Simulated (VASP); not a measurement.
The system is Co.

```
CELL_PARAMETERS angstrom
2.50710 0.00000 0.00000
-1.25355 2.17121 0.00000
0.00000 0.00000 4.06860
ATOMIC_POSITIONS crystal
Co 0.33333 0.66667 0.25000
Co 0.66667 0.33333 0.75000
```

Base run:

| Item | Value |
| --- | --- |
| Program | VASP 6.6.1 |
| Functional | r2SCAN |
| Potentials or basis | VASP PAW PBE potentials, release 64 (Co) |
| Cutoff | 520 eV |
| k mesh | 13 × 13 × 7 |
| Occupations | fermi-dirac, width 0.1 eV |
| Spin | collinear spin, ferromagnetic start |
| Starting moments | [1.94, 1.94] μB |
| Fixed moment | 3.88 μB |

Its results: pressure -5.0 GPa; site moments Co +2.00 μB.

Question: The run is repeated on the same cell with these changes: fixed moment from 3.88 μB to 6.21 μB; moments at the start from [1.94, 1.94] to [3.1, 3.1]. What comes out?

Answer: Pressure 37.6 GPa; site moments Co +3.02 μB.

Caveats: the PAW data sets were made with another functional, which shifts forces and pressure a little; the total moment is fixed, so each spin has its own Fermi level and the state may be an excited one; the cell stands under tension (at least some runs); the stress differs along the axes, from 29 to 54 GPa (at least some runs).

Of two timed runs behind this (r2SCAN single point; inputs of 2 atoms), the shorter needed 3.2 min of wall time and the longer 4.1 min, on one MPI rank of AMD EPYC 7R13 (Zen 3) or Intel Xeon Platinum 8488C (Sapphire Rapids). Launch command: `mpirun -np 1 vasp_std > vasp.out`. The hosts were shared with other jobs, which can slow a run.
